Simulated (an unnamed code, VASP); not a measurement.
Two plane-wave programs on Ir

```
Ir
1.0
     1.43895    0.83078    6.95436
    -1.43895    0.83078    6.95436
     0.00000   -1.66156    6.95436
Ir
3
Direct
  0.00000 0.00000 0.00000
  0.22222 0.22222 0.22222
  0.77778 0.77778 0.77778
```

Alike in both runs: task single point; functional r2SCAN; k mesh 9 × 9 × 9; occupations gaussian, width 0.1 eV; no spin polarisation.

```csv
,VASP,unnamed code
version,VASP 6.6.1,unnamed code
potentials or method,"VASP PAW PBE potentials, release 64 (Ir)","scalar-relativistic, plane waves, PAW"
plane-wave cutoff (eV),520,500
valence electrons in the cell,27,51
```

The unnamed code gave:

```
gap on the k mesh at the Fermi level (eV) : none
rms of the force components (eV/Å)        : 0.120
```

Task: Estimate VASP's values.

Result: gap on the k mesh at the Fermi level (eV): none; rms of the force components (eV/Å): 0.119.

VASP's potentials were made for PBE, not for r2SCAN. Atom by atom the forces differ by 0.002 eV/Å (rms over components). A gap of «none» marks a metal or a gap that the smearing closes. VASP's potentials hold 27 valence electrons a cell and the unnamed code's 51, so a difference there can come from the potentials and not from the codes.

Neither program's run includes spin-orbit coupling.
